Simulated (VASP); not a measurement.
# BeTe in VASP: a series of runs

BeTe is run at these levels: r2SCAN, HSE06; tasks: single point.

Everything below comes from runs of VASP 6.6.1. Logs are shortened: lines on timing, memory, paths and dates and some standing lists are left out, and cuts for length are marked.

## 1. The cell of the first run

Symmetry: I-4m2, No. 119, tetragonal system. The conventional cell has a = 4.120 Å, b = 4.120 Å, c = 5.657 Å, α = 90.00°, β = 90.00°, γ = 90.00°. Be (site symmetry -4m2) has 4 Te at 2.50 Å within 3.3 Å. Within 3.3 Å of Te (site symmetry -4m2) lie 4 Be at 2.50 Å.

## 2. Single point, r2SCAN (biaxial xy strain +3.0%)

The input, POSCAR:

```
BeTe
1.0
    0.0000000000      2.9134815623      2.8286228760
    2.9134815623      0.0000000000      2.8286228760
    2.9134815623      2.9134815623      0.0000000000
Be Te
1 1
Direct
    0.0000000000      0.0000000000      0.0000000000
    0.2500000000      0.2500000000      0.2500000000
```

The input, INCAR.step1:

```
SYSTEM = BeTe
  ALGO = Normal
  EDIFF = 1E-4
  ENCUT = 520
  GGA = PE
  ISMEAR = 0
  LASPH = .TRUE.
  LCHARG = .FALSE.
  LREAL = .FALSE.
  LWAVE = .TRUE.
  NBANDS = 11
  NELM = 100
  PREC = Accurate
  SIGMA = 0.01
```

The input, INCAR.step2:

```
SYSTEM = BeTe
  ALGO = Normal
  EDIFF = 1E-6
  ENCUT = 520
  ISIF = 2
  ISMEAR = 0
  ISTART = 1
  LASPH = .TRUE.
  LCHARG = .TRUE.
  LELF = .TRUE.
  LMIXTAU = .TRUE.
  LREAL = .FALSE.
  LVHAR = .TRUE.
  LWAVE = .FALSE.
  METAGGA = R2SCAN
  NBANDS = 11
  NELM = 100
  PREC = Accurate
  SIGMA = 0.01
```

The input, KPOINTS:

```
k-points
0
G
  8 8 8
  0 0 0
```

Potentials or basis: VASP PAW PBE potentials, release 64 (Be, Te).

Run with:

```bash
$ cat potpaw_PBE.64/Be/POTCAR potpaw_PBE.64/Te/POTCAR > POTCAR
$ cp INCAR.step1 INCAR
$ mpirun -np 1 vasp_std > vasp.out
$ cp INCAR.step2 INCAR
$ mpirun -np 1 vasp_std > vasp.out
```

OUTCAR:

```text
SYSTEM = BeTe
   EDIFF = 1E-6
   ENCUT = 520
   ISIF = 2
   ISMEAR = 0
   ISTART = 1
   LASPH = .TRUE.
   LREAL = .FALSE.
   METAGGA = R2SCAN
   NELM = 100
   PREC = Accurate

 ion  position               nearest neighbor table
   1  0.000  0.000  0.000-   2 2.50   2 2.50   2 2.50   2 2.50
   2  0.250  0.250  0.250-   1 2.50   1 2.50   1 2.50   1 2.50

  LATTYP: Found a body centered tetragonal cell.
 ALAT       =     4.1202851391
 C/A-ratio  =     1.3730228761

  Lattice vectors:

 A1 = (   0.0000000000,  -2.9134815623,  -2.8286228760)
 A2 = (   0.0000000000,   2.9134815623,  -2.8286228760)
 A3 = (   2.9134815623,   0.0000000000,   2.8286228760)

Analysis of symmetry for initial positions (statically):
=====================================================================
 Subroutine PRICEL returns:
 Original cell was already a primitive cell.

 Routine SETGRP: Setting up the symmetry group for a
 body centered tetragonal supercell.

 Subroutine GETGRP returns: Found  8 space group operations
 (whereof  8 operations were pure point group operations)
 out of a pool of 16 trial point group operations.

The static configuration has the point symmetry D_2d.

Analysis of symmetry for dynamics (positions and initial velocities):
=====================================================================
 Subroutine PRICEL returns:
 Original cell was already a primitive cell.

 Routine SETGRP: Setting up the symmetry group for a
 body centered tetragonal supercell.

 Subroutine GETGRP returns: Found  8 space group operations
 (whereof  8 operations were pure point group operations)
 out of a pool of 16 trial point group operations.

The dynamic configuration has the point symmetry D_2d.

 Subroutine INISYM returns: Found  8 space group operations
 (whereof  8 operations are pure point group operations),
 and found     1 'primitive' translations

----------------------------------------------------------------------------------------

                                     Primitive cell

  volume of cell :      48.0208

  direct lattice vectors                    reciprocal lattice vectors
     0.000000000  2.913481562  2.828622876    -0.171615982  0.171615982  0.176764462
     2.913481562  0.000000000  2.828622876     0.171615982 -0.171615982  0.176764462
     2.913481562  2.913481562  0.000000000     0.171615982  0.171615982 -0.176764462

  length of vectors
     4.060724343  4.060724343  4.120285139     0.300249506  0.300249506  0.300249506

  position of ions in fractional coordinates (direct lattice)
     0.000000000  0.000000000  0.000000000
     0.250000000  0.250000000  0.250000000

  ion indices of the primitive-cell ions
   primitive index   ion index
                 1           1
                 2           2

----------------------------------------------------------------------------------------

 KPOINTS: k-points

Automatic generation of k-mesh.
 Grid dimensions read from file:
 generate k-points for:    8    8    8

 Generating k-lattice:

  Cartesian coordinates                     Fractional coordinates (reciprocal lattice)
    -0.021451998  0.021451998  0.022095558     0.125000000  0.000000000  0.000000000
     0.021451998 -0.021451998  0.022095558     0.000000000  0.125000000  0.000000000
     0.021451998  0.021451998 -0.022095558     0.000000000  0.000000000  0.125000000

  Length of vectors
     0.037531188  0.037531188  0.037531188

  Shift w.r.t. Gamma in fractional coordinates (k-lattice)
     0.000000000  0.000000000  0.000000000

 Subroutine IBZKPT returns following result:
 ===========================================

 Found     59 irreducible k-points:

 Following reciprocal coordinates:
            Coordinates               Weight
  0.000000  0.000000  0.000000      1.000000
  0.125000  0.000000  0.000000      8.000000
  0.250000  0.000000  0.000000      8.000000
  0.375000  0.000000  0.000000      8.000000
  0.500000  0.000000  0.000000      4.000000
  0.125000  0.125000  0.000000      2.000000
[... 16 lines left out ...]
  0.250000  0.000000  0.125000     16.000000
  0.375000  0.000000  0.125000     16.000000
 [... further k-points ...]
   k-points           NKPTS =     59   k-points in BZ     NKDIM =     59   number of bands    NBANDS=     11
   number of dos      NEDOS =    301   number of ions     NIONS =      2
   total plane-waves  NPLWV =  28800
   dimension x,y,z NGX =    30 NGY =   30 NGZ =   32
   dimension x,y,z NGXF=    60 NGYF=   60 NGZF=   64
   ions per type =               1   1
   NGX,Y,Z   is equivalent  to a cutoff of  12.28, 12.28, 12.91 a.u.
   NGXF,Y,Z  is equivalent  to a cutoff of  24.56, 24.56, 25.82 a.u.
 SYSTEM =  BeTe
   PREC   = accura    normal or accurate (medium, high low for compatibility)
   ISTART =      1    job   : 0-new  1-cont  2-samecut
   ICHARG =      0    charge: 1-file 2-atom 10-const
   ISPIN  =      1    spin polarized calculation?
   LNONCOLLINEAR =      F non collinear calculations
   LSORBIT =      F    spin-orbit coupling
   LASPH  =      T    aspherical Exc in radial PAW
   ENCUT  =  520.0 eV  38.22 Ry    6.18 a.u.   7.55  7.55  7.66*2*pi/ulx,y,z
   NELM   =    100;   NELMIN=  2; NELMDL=  0     # of ELM steps
   EDIFF  = 0.1E-05   stopping-criterion for ELM
   LREAL  =      F    real-space projection
   EDIFFG = 0.1E-04   stopping-criterion for IOM
   NSW    =      0    number of steps for IOM
   IBRION =     -1    ionic relax: 0-MD 1-quasi-New 2-CG
   NFREE  =      0    steps in history (QN), initial steepest desc. (CG)
   ISIF   =      2    stress and relaxation
   ISYM   =      2    0-nonsym 1-usesym 2-fastsym
   POTIM  = 0.5000    time-step for ionic-motion
   TEBEG  =    0.0;   TEEND  =   0.0 temperature during run
   PSTRESS=    0.0 pullay stress
   NELECT =       8.0000    total number of electrons
   NUPDOWN=      -1.0000    fix difference up-down
   EMIN   =  10.00;   EMAX   =-10.00  energy-range for DOS
   EFERMI =   0.00;   METHOD = LEGACY
   ISMEAR =     0;   SIGMA  =   0.01  broadening in eV -4-tet -1-fermi 0-gaus
   EFERMI_NEDOS =   21; number of points for ismear=-14 and -15
   IALGO  =     38    algorithm
   IMIX   =      4    mixing-type and parameters
     AMIX     =   0.40;   BMIX     =  1.00
     AMIX_MAG =   1.60;   BMIX_MAG =  1.00
  volume/ion in A,a.u.               =      24.01       162.03
  Fermi-wavevector in a.u.,A,eV,Ry     =   0.900800  1.702265 11.040316  0.811440
  Thomas-Fermi vector in A             =   2.023802
   LORBIT       =      0    0 simple, 1 ext, 2 COOP (PROOUT), +10 PAW based schemes
   METAGGA = R2SCAN    functional components
   LHFCALC =     F    Hartree Fock is set to
   AEXX    =    0.0000 exact exchange contribution
   IVDW    =     0    specifies the selected vdW correction
   LEPSILON=     F    determine dielectric tensor
   LRPA    =     F    only Hartree local field effects (RPA)
 non-spin polarized calculation
 Gauss-broadening in eV      SIGMA  =   0.01
  energy-cutoff  :      520.00
  volume of cell :       48.02
 maximum number of plane-waves:      1311
   NGX = 15   NGY = 15   NGZ = 15

 number of electron       8.0000000 magnetization

 Free energy of the ion-electron system (eV)
  ---------------------------------------------------
  ext. energy  EPLUGINS =         0.00000000
  ---------------------------------------------------
  free energy    TOTEN  =       -30.65428528 eV

  energy without entropy =      -30.65428528  energy(sigma->0) =      -30.65428528

 E-fermi :   4.3192     XC(G=0):  -9.1794

 val. band max:        4.2429854677   @ k =   0.0000   0.0000   0.0000
 cond. band min:       6.5270529334   @ k =   0.5000   0.5000   0.0000
 fundamental gap:      2.2840674657
 Fermi energy:         4.3191917167

 k-point     1 :       0.0000    0.0000    0.0000
  band No.  band energies     occupation
      1      -8.1619      2.00000
      2       4.0961      2.00000
      3       4.0961      2.00000
      4       4.2430      2.00000
      5       8.0955      0.00000
      6       8.1971      0.00000
      7       8.2514      0.00000
      8       8.2514      0.00000
      9      13.0431      0.00000
     10      14.4718      0.00000
     11      15.0009      0.00000

 k-point     2 :       0.1250    0.0000    0.0000
  band No.  band energies     occupation
      1      -8.0204      2.00000
      2       2.9079      2.00000
      3       3.8732      2.00000
      4       4.0010      2.00000
      5       8.0309      0.00000
      6       8.5407      0.00000
      7       8.5693      0.00000
      8       9.4425      0.00000
      9      13.5022      0.00000
     10      13.7424      0.00000
     11      14.1024      0.00000

 k-point     3 :       0.2500    0.0000    0.0000
  band No.  band energies     occupation
      1      -7.6328      2.00000
      2       0.9784      2.00000
      3       3.4425      2.00000
      4       3.6210      2.00000
      5       7.7607      0.00000
      6       9.0466      0.00000
      7       9.0996      0.00000
      8      11.4520      0.00000
      9      13.6019      0.00000
     10      13.6254      0.00000
     11      13.9500      0.00000

 k-point     4 :       0.3750    0.0000    0.0000
  band No.  band energies     occupation
      1      -7.1481      2.00000
      2      -0.5471      2.00000
      3       3.1017      2.00000
      4       3.3224      2.00000
      5       7.5483      0.00000
      6       9.1447      0.00000
      7       9.3125      0.00000
      8      12.5947      0.00000
      9      14.2260      0.00000
     10      14.7412      0.00000
     11      14.7613      0.00000
[... 239 lines left out ...]
 k-point    22 :       0.1250    0.0000    0.1250
  band No.  band energies     occupation
      1      -7.9768      2.00000
      2       3.0378      2.00000
      3       3.5380      2.00000
      4       3.6452      2.00000
      5       7.8961      0.00000
      6       9.0081      0.00000
      7       9.0709      0.00000
      8       9.2218      0.00000
      9      12.6622      0.00000
     10      13.8150      0.00000
     11      15.0842      0.00000

 k-point    23 :       0.2500    0.0000    0.1250
  band No.  band energies     occupation
      1      -7.6726      2.00000
      2       1.5327      2.00000
      3       3.1246      2.00000
      4       3.2514      2.00000
      5       7.9988      0.00000
      6       8.9420      0.00000
      7       9.8482      0.00000
      8      10.3420      0.00000
      9      12.8384      0.00000
     10      14.5156      0.00000
     11      14.8806      0.00000

 k-point    24 :       0.3750    0.0000    0.1250
  band No.  band energies     occupation
      1      -7.2097      2.00000
      2      -0.0410      2.00000
      3       2.7020      2.00000
      4       2.9070      2.00000
      5       8.0941      0.00000
      6       9.0688      0.00000
      7      10.0982      0.00000
      8      11.1425      0.00000
      9      14.4789      0.00000
     10      14.5842      0.00000
     11      15.5106      0.00000

 [... further k-points ...]
[... 5 lines left out ...]
  --------------------------------------------------------------------------------------
  -------------------------------------------------------------------------------------
  Total       -1.0725017     -1.0725017     -0.5700762      0.0000000      0.0000000      0.0000000
  in kB      -35.7831822    -35.7831822    -19.0201475      0.0000000      0.0000000      0.0000000
  external PRESSURE =     -30.1955039 kB  Pullay stress =       0.0000000 kB

 VOLUME and BASIS-vectors are now :
 -----------------------------------------------------------------------------
  energy-cutoff  :      520.00
  volume of cell :       48.02
      direct lattice vectors                 reciprocal lattice vectors
     0.000000000  2.913481562  2.828622876    -0.171615982  0.171615982  0.176764462
     2.913481562  0.000000000  2.828622876     0.171615982 -0.171615982  0.176764462
     2.913481562  2.913481562  0.000000000     0.171615982  0.171615982 -0.176764462

 POSITION                                       TOTAL-FORCE (eV/Angst)
 -----------------------------------------------------------------------------------
      0.00000      0.00000      0.00000         0.000000      0.000000      0.000000
      1.45674      1.45674      1.41431        -0.000000     -0.000000     -0.000000
 -----------------------------------------------------------------------------------
    total drift:                                0.000000      0.000000      0.000056

  FREE ENERGIE OF THE ION-ELECTRON SYSTEM (eV)
  ---------------------------------------------------
  free  energy   TOTEN  =       -30.6542852778 eV

  energy  without entropy=      -30.6542852778  energy(sigma->0) =      -30.65428528
```

It took 2.4 min on 1 thread of Intel Xeon 8259CL, shared host; peak memory 0.19 GiB.

Results:

```yaml
Free_energy: -30.6543 eV
Pressure: -3.0 GPa
Band_gap_on_the_k_mesh: 2.28 eV (least direct gap 3.85 eV)
```

Stress tensor (GPa, compression positive):
```
-3.58  0.00  0.00
 0.00 -3.58  0.00
 0.00  0.00 -1.90
```

Levels at points of the mesh, in eV from the valence-band top:
| k point | band 2 | band 3 | band 4 | band 5 | band 6 | band 7 |
| --- | --- | --- | --- | --- | --- | --- |
| (0.00, 0.00, 0.00) | -0.15 | -0.15 | 0.00 | 3.85 | 3.95 | 4.01 |
| (0.50, 0.00, 0.00) | -5.40 | -1.27 | -1.03 | 3.23 | 4.86 | 5.07 |
| (0.50, 0.50, 0.00) | -4.94 | -2.70 | -2.70 | 2.28 | 2.82 | 10.03 |
| (0.50, 0.00, 0.50) | -5.10 | -2.53 | -2.48 | 2.47 | 3.07 | 9.89 |

Caveat: the cell differs from its parent crystal (biaxial xy strain +3.0%); the cell stands under tension; the PAW data sets were made with another functional, which shifts forces and pressure a little; spin-orbit coupling is left out, which moves the levels of the heavy elements. A k mesh can miss the band edges.

## 3. Single point, r2SCAN (shear xy strain -3.0%)

The input, POSCAR:

```
BeTe
1.0
   -0.0428536366      2.8286228760      2.8286228760
    2.8286228760     -0.0428536366      2.8286228760
    2.7857692395      2.7857692395      0.0000000000
Be Te
1 1
Direct
   -0.0016618570     -0.0016618570      0.0016618570
    0.2516618570      0.2516618570      0.2483381430
```

The input, INCAR.step1:

```
SYSTEM = BeTe
PREC = Accurate
ENCUT = 520
ISMEAR = 0
SIGMA = 0.01
LREAL = .False.
LASPH = .True.
NELM = 80
NBANDS = 11
GGA = PE
ALGO = Normal
EDIFF = 1E-4
LWAVE = .True.
LCHARG = .False.
```

The input, INCAR.step2:

```
SYSTEM = BeTe
PREC = Accurate
ENCUT = 520
EDIFF = 1E-6
ISMEAR = 0
SIGMA = 0.01
LREAL = .False.
LASPH = .True.
NELM = 80
ALGO = Normal
ISIF = 2
LWAVE = .False.
LCHARG = .False.
METAGGA = R2SCAN
LMIXTAU = .True.
NBANDS = 11
ISTART = 1
```

The input, KPOINTS:

```
regular mesh
0
Gamma
  8 8 8
  0 0 0
```

Potentials or basis: VASP PAW PBE potentials, release 64 (Be, Te).

Run with:

```bash
$ cat potpaw_PBE.64/Be/POTCAR potpaw_PBE.64/Te/POTCAR > POTCAR
$ cp INCAR.step1 INCAR
$ mpirun -np 1 vasp_std > vasp.out
$ cp INCAR.step2 INCAR
$ mpirun -np 1 vasp_std > vasp.out
```

Run time: 4.2 min. Hardware: 1 thread of Intel Xeon 8259CL, shared host; peak memory 0.2 GiB.

The run converged. Its results:

```
Free energy            : -30.6781 eV
Pressure               : 0.2 GPa
Largest force          : 0.003 eV/Å
Band gap on the k mesh : 2.18 eV (least direct gap 3.76 eV)
```

Forces in eV/Å, atoms in the order of the input:
```
Be   0.000  0.000 -0.003
Te   0.000  0.000  0.003
```

Stress tensor (GPa, compression positive):
```
0.23 1.60 0.00
1.60 0.23 0.00
0.00 0.00 0.16
```

Levels at points of the mesh, in eV from the valence-band top:
| k point | band 2 | band 3 | band 4 | band 5 | band 6 | band 7 |
| --- | --- | --- | --- | --- | --- | --- |
| (0.00, 0.00, 0.00) | -0.24 | -0.13 | 0.00 | 3.76 | 3.79 | 4.06 |
| (0.50, 0.00, 0.00) | -5.81 | -1.23 | -1.15 | 3.52 | 4.90 | 5.02 |
| (0.50, 0.50, 0.00) | -5.39 | -2.99 | -2.64 | 2.18 | 2.96 | 10.28 |
| (0.00, 0.00, 0.50) | -5.79 | -1.38 | -1.32 | 3.26 | 4.78 | 4.90 |
| (0.50, 0.00, 0.50) | -5.39 | -2.82 | -2.82 | 2.24 | 2.88 | 10.30 |

Caveat: the cell differs from its parent crystal (shear xy strain -3.0%); the PAW data sets were made with another functional, which shifts forces and pressure a little; spin-orbit coupling is left out, which moves the levels of the heavy elements. A k mesh can miss the band edges.

## 4. Single point, HSE06

This run uses another cell than the first one, of 22.63 Å³/atom.

The input, POSCAR:

```
BeTe
1.0
    0.0000000000      2.8286228760      2.8286228760
    2.8286228760      0.0000000000      2.8286228760
    2.8286228760      2.8286228760      0.0000000000
Be Te
1 1
Direct
    0.0000000000      0.0000000000      0.0000000000
    0.2500000000      0.2500000000      0.2500000000
```

The input, INCAR.step1:

```
  PREC = Accurate
  ENCUT = 520
  EDIFF = 1E-5
  ISMEAR = 0
  SIGMA = 0.01
  LREAL = False
  LASPH = True
  NELM = 80
  ALGO = Normal
  ISIF = 2
  LWAVE = True
  LCHARG = False
  GGA = PE
  NBANDS = 11
```

The input, INCAR.step2:

```
  PREC = Accurate
  ENCUT = 520
  EDIFF = 1E-7
  ISMEAR = 0
  SIGMA = 0.01
  LREAL = False
  LASPH = True
  NELM = 80
  ALGO = Normal
  ISIF = 2
  LWAVE = False
  LCHARG = False
  GGA = PE
  LHFCALC = True
  HFSCREEN = 0.2079
  PRECFOCK = Normal
  ISTART = 1
  NBANDS = 11
```

The input, KPOINTS:

```
Automatic mesh
0
Gamma
  6 6 6
```

Run with:

```bash
$ cat potpaw_PBE.64/Be/POTCAR potpaw_PBE.64/Te/POTCAR > POTCAR
$ cp INCAR.step1 INCAR
$ mpirun -np 1 vasp_std > vasp.out
$ cp INCAR.step2 INCAR
$ mpirun -np 1 vasp_std > vasp.out
```

Wall time 39 min (1 thread of Intel Xeon 8259CL, shared host); peak memory 0.3 GiB.

The run converged. Its results:

- Free energy: -8.7508 eV
- Pressure: -0.9 GPa
- Band gap on the k mesh: 2.67 eV (least direct gap 4.48 eV)

Levels at points of the mesh, in eV from the valence-band top:
```
           k point  band 1  band 2  band 3  band 4  band 5  band 6  band 7  band 8
(0.00, 0.00, 0.00)  -13.35    0.00    0.00    0.00    4.48    4.48    4.48    4.49
(0.50, 0.00, 0.00)  -11.87   -6.01   -1.20   -1.20    3.79    5.48    5.48    8.84
(0.50, 0.50, 0.00)  -11.33   -5.58   -2.82   -2.82    2.67    3.40   10.99   10.99
```

Caveat: the PAW data sets were made with another functional, which shifts forces and pressure a little; spin-orbit coupling is left out, which moves the levels of the heavy elements.

(Part 1 of 2 ends here.)
